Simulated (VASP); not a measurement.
SrMg3:

```
CELL_PARAMETERS angstrom
4.94253 0.00000 0.00000
0.00000 4.94253 0.00000
0.00000 0.00000 4.94253
ATOMIC_POSITIONS crystal
Sr 0.00000 0.00000 0.00000
Mg 0.50000 0.50000 0.00000
Mg 0.50000 0.00000 0.50000
Mg 0.00000 0.50000 0.50000
```

- Program: VASP 6.6.1
- Task: relaxation of cell and atoms
- Functional: LDA
- Potentials or basis: VASP PAW LDA potentials, release 64 (Sr_sv, Mg)
- Cutoff: 600 eV
- k mesh: 4 × 4 × 4
- Occupations: fermi-dirac, width 0.1 eV
- Spin: no spin polarisation

At the start: pressure -2.0 GPa; volume 30.18 Å³/atom.

Question: How do energy, volume and symmetry change on relaxing?

Answer: Over 3 steps the energy falls by 15.6 meV/atom and the volume is 27.89 Å³/atom (-7.6 %); space group Pm-3m (No. 221, to 0.1 Å) before and after.

The path:
```
step  energy change (eV)  largest force (eV/Å)  pressure (GPa)  volume (Å³)
   1              0.0000                0.0000           -2.00       120.74
   2             -0.0560                0.0000           -0.70       114.27
   3             -0.0624                0.0000           -0.05       111.56
```

Final structure:
```
CELL_PARAMETERS angstrom
4.81403 0.00000 0.00000
0.00000 4.81403 0.00000
0.00000 0.00000 4.81403
ATOMIC_POSITIONS crystal
Sr 0.00000 0.00000 0.00000
Mg 0.50000 0.50000 0.00000
Mg 0.50000 0.00000 0.50000
Mg 0.00000 0.50000 0.50000
```

Time and hardware: the LDA cell relaxation behind this (4 atoms in its input) needed 46 s of wall time on one MPI rank of AMD EPYC (Zen 4). The command was `mpirun -np 1 vasp_std > vasp.out`. The host was shared with other jobs, which can slow a run.
